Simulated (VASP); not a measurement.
Write the native input for VASP 6.6.1 that does the following.

```
Task                   : single point
Functional             : PBE
Potentials or basis    : VASP PAW PBE potentials, release 64 (Be, S)
Cutoff                 : 600 eV
k mesh                 : 6 × 6 × 6
Occupations            : gaussian, width 0.02 eV
Spin                   : no spin polarisation
Dipole correction      : no
Further INCAR settings : ALGO = Normal; EDIFF = 1e-06; NBANDS = 33
```

The structure of Be2S3 lies in POSCAR:

```
Be2S3
1.0
    4.2001775499     -3.3617584771      0.0000000000
    4.2001775499      3.3617584771      0.0000000000
    0.0000000000      0.0000000000      5.9333327431
Be S
4 6
Direct
    0.3611045704      0.6388954296      0.7683902508
    0.6388954296      0.3611045704      0.2683902508
    0.8934751014      0.1065248986      0.7420181670
    0.1065248986      0.8934751014      0.2420181670
    0.6325396054      0.3674603946      0.9234047999
    0.3674603946      0.6325396054      0.4234047999
    0.9957294978      0.7345303140      0.9215933961
    0.0042705022      0.2654696860      0.4215933961
    0.2654696860      0.0042705022      0.9215933961
    0.7345303140      0.9957294978      0.4215933961
```

The cell was generated, and may not be a known phase.

One way to write it, as run:

INCAR

```
  ALGO = Normal
  EDIFF = 1E-6
  ENCUT = 600
  GGA = PE
  GGA_COMPAT = F
  ISIF = 2
  ISMEAR = 0
  LASPH = T
  LCHARG = F
  LREAL = F
  LWAVE = F
  NBANDS = 33
  NELM = 120
  PREC = Accurate
  SIGMA = 0.02
```

KPOINTS

```
k-points
0
Gamma
  6 6 6
```

Potentials or basis: VASP PAW PBE potentials, release 64 (Be, S).

Launch:

```sh
$ cat potpaw_PBE.64/Be/POTCAR potpaw_PBE.64/S/POTCAR > POTCAR
$ mpirun -np 1 vasp_std > vasp.out
```

Results of the run:

```
Pressure               : -0.1 GPa
Largest force          : 0.076 eV/Å
Band gap on the k mesh : 1.19 eV (least direct gap 1.36 eV)
```

Wall time 9.3 min on 1 thread of Oxide Virtual Turin-like Processor, on a shared host, peak memory 0.44 GiB.
